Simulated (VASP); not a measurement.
Runs of VASP 6.6.1 on Mo. The structure is that of space group I4/mmm (No. 139), or close to it. The cells are those of the table. 

| cell | gap on the mesh (eV) | pressure (GPa) |
| --- | --- | --- |
| a = 2.781 Å, angles 117.3, 117.3, 94.8°, 1 atom | none | 4.4 |
| a = 2.773 Å, angles 103.5, 103.5, 122.2°, 1 atom | none | 7.3 |
| a = 2.743 Å, angles 112.1, 112.1, 104.2°, 1 atom | none | (a) |
| a = 2.741 Å, angles 107.3, 107.3, 113.9°, 1 atom | none | 1.6 |

Alike in all rows: task single point; level PBE; potentials or basis VASP PAW PBE potentials, release 64 (Mo_sv); no spin polarisation; k mesh 30 × 30 × 30; cutoff (eV) 520; smearing gaussian 0.15 eV.

Question: Fill in the values left out.

Answer: (a) 1.7.

Caveats: the stress differs along the axes, from -7 to 10 GPa (at least some runs); the stress differs along the axes, from -2 to 26 GPa (at least some runs); the stress differs along the axes, from -15 to 10 GPa (at least some runs); the stress differs along the axes, from -7 to 18 GPa (at least some runs).

A k mesh can miss the band edges, and the runs leave out spin-orbit coupling on Mo.

A gap of «none» marks levels without a gap at the run's occupations.

Timing: 4 timed runs behind this (PBE single point) took 3.4 to 4.3 min of wall time each, on one MPI rank of Intel Xeon Platinum 8488C (Sapphire Rapids). Launch command: `mpirun -np 1 vasp_std > vasp.out`. The hosts were shared, so the times are rough.
